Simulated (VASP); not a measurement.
A run of VASP 6.6.1 is set up as follows.

Contents of INCAR:

```
  PREC = Accurate
  ENCUT = 520
  EDIFF = 1E-6
  ISMEAR = 1
  SIGMA = 0.0858
  LREAL = F
  LASPH = T
  NELM = 100
  ALGO = Normal
  ISIF = 2
  LWAVE = F
  LCHARG = F
  GGA = PE
  NBANDS = 48
```

Contents of KPOINTS:

```
Automatic mesh
0
Gamma
  3 3 3
```

File POSCAR:

```
SrBi2O6
1.0
    2.7451510000      4.7392460000     -0.0138100000
   -2.6994700000      4.7128720000     -0.0235490000
    0.0093870000     -0.0207890000      5.3014280000
Sr Bi O
1 2 6
Direct
    0.9966076628      0.0029369428      0.9741841847
    0.3246031521      0.3442317298      0.5191818285
    0.6562908580      0.6553384121      0.4908786729
    0.6012784106      0.3660700098      0.2096494072
    0.9882364884      0.6294503123      0.2594918711
    0.4001324022      1.0001458908      0.2538578783
   -0.0017560898      0.4125452538      0.7299742214
    0.3796133989      0.6627332605      0.7609942390
    0.6550689095     -0.0257101611      0.7438073389
```

Potentials or basis: VASP PAW PBE potentials, release 64 (Sr_sv, Bi_d, O).

Run with:

```sh
$ cat potpaw_PBE.64/Sr_sv/POTCAR potpaw_PBE.64/Bi_d/POTCAR potpaw_PBE.64/O/POTCAR > POTCAR
$ mpirun -np 1 vasp_std > vasp.out
```

Question: Estimate the largest force.

Answer: 3.428 eV/Å.

Question: Predict the band gap on the k mesh.

Answer: 0.77 eV, indirect (least direct gap 0.83 eV).

Stress tensor (GPa, compression positive):
```
10.81  4.13 -1.61
 4.13 11.94 -4.27
-1.61 -4.27 -1.47
```

Caveat: the k points lie up to 0.45 Å⁻¹ apart; spin-orbit coupling is left out, which moves the levels of the heavy elements; forces of over 1 eV/Å act on the atoms, so gaps and moduli don't describe the material at rest. As with any semilocal functional, this PBE gap is likely too small.

The PBE single point behind this (9 atoms in its input) took 97 s on one MPI rank of Intel Xeon Platinum 8488C (Sapphire Rapids). The host was shared with other jobs, which can slow a run.
